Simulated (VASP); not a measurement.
# Sb in VASP: single point with LDA

Aim: the single point of Sb with LDA.

Everything below comes from runs of VASP 6.6.1. Logs are shortened: lines on timing, memory, paths and dates and some standing lists are left out, and cuts for length are marked.

## (1) The cell of the first run

The cell holds a slab with vacuum, 2 atoms: a = 4.038 Å, b = 4.038 Å, c = 23.050 Å, α = 90.00°, β = 90.00°, γ = 120.00°.

## (2) Single point, LDA

INCAR

```
PREC     = Accurate       # precision mode
ENCUT    = 400            # plane-wave cutoff, eV
EDIFF    = 1E-6           # SCF threshold, eV
ISMEAR   = 0              # smearing method
SIGMA    = 0.04           # smearing width, eV
LREAL    = False          # projectors in reciprocal space
LASPH    = True           # aspherical terms in the spheres
NELM     = 120            # most SCF steps
ALGO     = Normal         # electronic algorithm
ISIF     = 2              # what is computed and relaxed
LWAVE    = False          # write WAVECAR
LCHARG   = False          # write CHGCAR
LDIPOL   = True         
IDIPOL   = 3            
DIPOL    = 0.5 0.5 0.645
GGA      = CA             # functional
NBANDS   = 12             # bands
GGA_COMPAT= False        
NELMDL   = -8
```

KPOINTS

```
regular mesh
0
Gamma
  12 12 1
```

POSCAR

```
Sb
1.0
    4.0379697056      0.0000000000      0.0000000000
   -2.0189848528      3.4969843447      0.0000000000
    0.0000000000      0.0000000000     23.0500000000
Sb
2
Direct
    0.0000000000      0.0000000000      0.6100995587
    0.6666666667      0.3333333333      0.6801529384
```

Potentials or basis: VASP PAW LDA potentials, release 64 (Sb).

Run with:

```bash
> cat potpaw_LDA.64/Sb/POTCAR > POTCAR
> mpirun -np 1 vasp_std > vasp.out
```

OUTCAR:

```text
PREC = Accurate
   ENCUT = 400
   EDIFF = 1E-6
   ISMEAR = 0
   LREAL = False
   LASPH = True
   NELM = 120
   ISIF = 2
   GGA = CA
   NELMDL = -8

 ion  position               nearest neighbor table
   1  0.000  0.000  0.610-   2 2.84   2 2.84   2 2.84
   2  0.667  0.333  0.680-   1 2.84   1 2.84   1 2.84

  LATTYP: Found a hexagonal cell.
 ALAT       =     4.0379697056
 C/A-ratio  =     5.7083142471

  Lattice vectors:

 A1 = (   4.0379697056,   0.0000000000,   0.0000000000)
 A2 = (  -2.0189848528,   3.4969843447,   0.0000000000)
 A3 = (   0.0000000000,   0.0000000000,  23.0500000000)

Analysis of symmetry for initial positions (statically):
=====================================================================
 Subroutine PRICEL returns:
 Original cell was already a primitive cell.

 Routine SETGRP: Setting up the symmetry group for a
 hexagonal supercell.

 Subroutine GETGRP returns: Found 12 space group operations
 (whereof  6 operations were pure point group operations)
 out of a pool of 24 trial point group operations.

The static configuration has the point symmetry C_3v.
 The point group associated with its full space group is D_3d.

Analysis of symmetry for dynamics (positions and initial velocities):
=====================================================================
 Subroutine PRICEL returns:
 Original cell was already a primitive cell.

 Routine SETGRP: Setting up the symmetry group for a
 hexagonal supercell.

 Subroutine GETGRP returns: Found 12 space group operations
 (whereof  6 operations were pure point group operations)
 out of a pool of 24 trial point group operations.

The dynamic configuration has the point symmetry C_3v.
 The point group associated with its full space group is D_3d.

 Subroutine INISYM returns: Found 12 space group operations
 (whereof  6 operations are pure point group operations),
 and found     1 'primitive' translations

----------------------------------------------------------------------------------------

                                     Primitive cell

  volume of cell :     325.4825

  direct lattice vectors                    reciprocal lattice vectors
     4.037969706  0.000000000  0.000000000     0.247649208  0.142980337  0.000000000
    -2.018984853  3.496984345  0.000000000     0.000000000  0.285960674  0.000000000
     0.000000000  0.000000000 23.050000000     0.000000000  0.000000000  0.043383948

  length of vectors
     4.037969706  4.037969706 23.050000000     0.285960674  0.285960674  0.043383948

  position of ions in fractional coordinates (direct lattice)
     0.000000000  0.000000000  0.610099559
     0.666666667  0.333333333  0.680152938

  ion indices of the primitive-cell ions
   primitive index   ion index
                 1           1
                 2           2

----------------------------------------------------------------------------------------

 KPOINTS: regular mesh

Automatic generation of k-mesh.
 Grid dimensions read from file:
 generate k-points for:   12   12    1

 Generating k-lattice:

  Cartesian coordinates                     Fractional coordinates (reciprocal lattice)
     0.020637434  0.011915028  0.000000000     0.083333333  0.000000000  0.000000000
     0.000000000  0.023830056  0.000000000     0.000000000  0.083333333  0.000000000
     0.000000000  0.000000000  0.043383948     0.000000000  0.000000000  1.000000000

  Length of vectors
     0.023830056  0.023830056  0.043383948

  Shift w.r.t. Gamma in fractional coordinates (k-lattice)
     0.000000000  0.000000000  0.000000000

 Subroutine IBZKPT returns following result:
 ===========================================

 Found     19 irreducible k-points:

 Following reciprocal coordinates:
            Coordinates               Weight
  0.000000  0.000000  0.000000      1.000000
  0.083333  0.000000  0.000000      6.000000
  0.166667  0.000000  0.000000      6.000000
  0.250000 -0.000000  0.000000      6.000000
  0.333333  0.000000  0.000000      6.000000
  0.416667  0.000000  0.000000      6.000000
[... 11 lines left out ...]
  0.333333  0.250000  0.000000     12.000000
  0.333333  0.333333  0.000000      2.000000
   k-points           NKPTS =     19   k-points in BZ     NKDIM =     19   number of bands    NBANDS=     12
   number of dos      NEDOS =    301   number of ions     NIONS =      2
   total plane-waves  NPLWV = 117600
   dimension x,y,z NGX =    28 NGY =   28 NGZ =  150
   dimension x,y,z NGXF=    56 NGYF=   56 NGZF=  300
   ions per type =               2
   NGX,Y,Z   is equivalent  to a cutoff of  11.53, 11.53, 10.82 a.u.
   NGXF,Y,Z  is equivalent  to a cutoff of  23.06, 23.06, 21.64 a.u.
 SYSTEM =  unknown system
   PREC   = accura    normal or accurate (medium, high low for compatibility)
   ISTART =      0    job   : 0-new  1-cont  2-samecut
   ICHARG =      2    charge: 1-file 2-atom 10-const
   ISPIN  =      1    spin polarized calculation?
   LNONCOLLINEAR =      F non collinear calculations
   LSORBIT =      F    spin-orbit coupling
   LASPH  =      T    aspherical Exc in radial PAW
   ENCUT  =  400.0 eV  29.40 Ry    5.42 a.u.   6.58  6.58 37.59*2*pi/ulx,y,z
   NELM   =    120;   NELMIN=  2; NELMDL= -8     # of ELM steps
   EDIFF  = 0.1E-05   stopping-criterion for ELM
   LREAL  =      F    real-space projection
   EDIFFG = 0.1E-04   stopping-criterion for IOM
   NSW    =      0    number of steps for IOM
   IBRION =     -1    ionic relax: 0-MD 1-quasi-New 2-CG
   NFREE  =      0    steps in history (QN), initial steepest desc. (CG)
   ISIF   =      2    stress and relaxation
   ISYM   =      2    0-nonsym 1-usesym 2-fastsym
   POTIM  = 0.5000    time-step for ionic-motion
   TEBEG  =    0.0;   TEEND  =   0.0 temperature during run
   PSTRESS=    0.0 pullay stress
   NELECT =      10.0000    total number of electrons
   NUPDOWN=      -1.0000    fix difference up-down
   EMIN   =  10.00;   EMAX   =-10.00  energy-range for DOS
   EFERMI =   0.00;   METHOD = LEGACY
   ISMEAR =     0;   SIGMA  =   0.04  broadening in eV -4-tet -1-fermi 0-gaus
   EFERMI_NEDOS =   21; number of points for ismear=-14 and -15
   IALGO  =     38    algorithm
   IMIX   =      4    mixing-type and parameters
     AMIX     =   0.40;   BMIX     =  1.00
     AMIX_MAG =   1.60;   BMIX_MAG =  1.00
  volume/ion in A,a.u.               =     162.74      1098.23
  Fermi-wavevector in a.u.,A,eV,Ry     =   0.512742  0.968942  3.577032  0.262904
  Thomas-Fermi vector in A             =   1.526875
   LORBIT       =      0    0 simple, 1 ext, 2 COOP (PROOUT), +10 PAW based schemes
   GGA     = CA    functional components
   LHFCALC =     F    Hartree Fock is set to
   AEXX    =    0.0000 exact exchange contribution
   IVDW    =     0    specifies the selected vdW correction
   LEPSILON=     F    determine dielectric tensor
   LRPA    =     F    only Hartree local field effects (RPA)
 non-spin polarized calculation
 Gauss-broadening in eV      SIGMA  =   0.04
  energy-cutoff  :      400.00
  volume of cell :      325.48
 maximum number of plane-waves:      6027
 NGX is ok and might be reduce to    28

 number of electron      10.0000000 magnetization

 dipolmoment           0.000000      0.000000     -0.000001 electrons x Angstroem

 number of electron       9.9999999 magnetization

 dipolmoment           0.000000      0.000000      0.000001 electrons x Angstroem

 Free energy of the ion-electron system (eV)
  ---------------------------------------------------
  ext. energy  EPLUGINS =         0.00000000
  ---------------------------------------------------
  free energy    TOTEN  =        -9.12744462 eV

  energy without entropy =       -9.12744462  energy(sigma->0) =       -9.12744462

 E-fermi :  -2.7395     XC(G=0):  -2.4316

 val. band max:       -2.9302767664   @ k =   0.0000   0.0000   0.0000
 cond. band min:      -1.7351810437   @ k =   0.3333   0.0000   0.0000
 fundamental gap:      1.1950957228
 Fermi energy:        -2.7395417968

 k-point     1 :       0.0000    0.0000    0.0000
  band No.  band energies     occupation
      1     -14.6175      2.00000
      2      -9.3034      2.00000
      3      -3.6152      2.00000
      4      -2.9303      2.00000
      5      -2.9303      2.00000
      6      -1.3011      0.00000
      7      -0.0595      0.00000
      8      -0.0595      0.00000
      9       1.5037      0.00000
     10       1.8508      0.00000
     11       2.4329      0.00000
     12       2.8045      0.00000

 k-point     2 :       0.0833    0.0000    0.0000
  band No.  band energies     occupation
      1     -14.5390      2.00000
      2      -9.2933      2.00000
      3      -3.7154      2.00000
      4      -3.5746      2.00000
      5      -3.1151      2.00000
      6      -0.7881      0.00000
      7      -0.1454      0.00000
      8       0.1216      0.00000
      9       1.6083      0.00000
     10       1.9326      0.00000
     11       2.5125      0.00000
     12       2.8913      0.00000

 k-point     3 :       0.1667    0.0000    0.0000
  band No.  band energies     occupation
      1     -14.3059      2.00000
      2      -9.3008      2.00000
      3      -4.8682      2.00000
      4      -3.5221      2.00000
      5      -3.4850      2.00000
      6      -1.1551      0.00000
      7       0.4695      0.00000
      8       0.4909      0.00000
      9       1.8491      0.00000
     10       2.1726      0.00000
     11       2.7257      0.00000
     12       3.1296      0.00000
[... 211 lines left out ...]
 k-point    18 :       0.3333    0.2500    0.0000
  band No.  band energies     occupation
      1     -12.1387      2.00000
      2     -11.0988      2.00000
      3      -6.5380      2.00000
      4      -5.1893      2.00000
      5      -4.4301      2.00000
      6      -1.3160      0.00000
      7       0.3153      0.00000
      8       0.8543      0.00000
      9       3.3192      0.00000
     10       3.8920      0.00000
     11       4.3416      0.00000
     12       4.6674      0.00000

 k-point    19 :       0.3333    0.3333    0.0000
  band No.  band energies     occupation
      1     -11.6061      2.00000
      2     -11.6061      2.00000
      3      -6.7277      2.00000
      4      -4.7952      2.00000
      5      -4.7952      2.00000
      6      -1.5357      0.00000
      7       0.7256      0.00000
      8       0.7256      0.00000
      9       3.6396      0.00000
     10       4.4339      0.00000
     11       4.4339      0.00000
     12       4.8473      0.00000

------------------------ aborting loop because EDIFF is reached ----------------------------------------

 vacuum level on the upper side and lower side of the slab       (xc-potential included)        -0.010        -0.010

  FORCE on cell =-STRESS in cart. coord.  units (eV):
  Direction    XX          YY          ZZ          XY          YZ          ZX
  --------------------------------------------------------------------------------------
  -------------------------------------------------------------------------------------
  Total       -0.1940972     -0.1940972      0.2138688      0.0000000      0.0000000      0.0000000
  in kB       -0.9554375     -0.9554375      1.0527623      0.0000000      0.0000000      0.0000000
  external PRESSURE =      -0.2860376 kB  Pullay stress =       0.0000000 kB

 VOLUME and BASIS-vectors are now :
 -----------------------------------------------------------------------------
  energy-cutoff  :      400.00
  volume of cell :      325.48
      direct lattice vectors                 reciprocal lattice vectors
     4.037969706  0.000000000  0.000000000     0.247649208  0.142980337  0.000000000
    -2.018984853  3.496984345  0.000000000     0.000000000  0.285960674  0.000000000
     0.000000000  0.000000000 23.050000000     0.000000000  0.000000000  0.043383948

 POSITION                                       TOTAL-FORCE (eV/Angst)
 -----------------------------------------------------------------------------------
      0.00000      0.00000     14.06279         0.000000     -0.000000     -0.135765
      2.01898      1.16566     15.67753        -0.000000      0.000000      0.135765
 -----------------------------------------------------------------------------------
    total drift:                                0.000000     -0.000000      0.000006

  FREE ENERGIE OF THE ION-ELECTRON SYSTEM (eV)
  ---------------------------------------------------
  free  energy   TOTEN  =        -9.1274446222 eV

  energy  without entropy=       -9.1274446222  energy(sigma->0) =       -9.12744462

 vacuum level on the upper side and lower side of the slab         2.130         2.131
```

Run time: 91 s. Hardware: 1 thread of Intel Xeon (Emerald Rapids), shared host; peak memory 0.26 GiB.

Results:

- Free energy: -9.1274 eV
- Largest force: 0.136 eV/Å
- Band gap on the k mesh: 1.20 eV (least direct gap 1.63 eV)

Forces in eV/Å, atoms in the order of the input:
```
Sb   0.000  0.000 -0.136
Sb   0.000  0.000  0.136
```

Levels at points of the mesh, in eV from the valence-band top:
```tsv
k point	band 1	band 2	band 3	band 4	band 5	band 6	band 7	band 8	band 9	band 10
(0.00, 0.00, 0.00)	-11.69	-6.37	-0.68	0.00	0.00	1.63	2.87	2.87	4.43	4.78
(0.50, 0.00, 0.00)	-9.62	-7.96	-3.08	-1.67	-1.55	1.56	2.42	3.67	5.01	6.94
```

Caveat: spin-orbit coupling is left out, which moves the levels of the heavy elements.
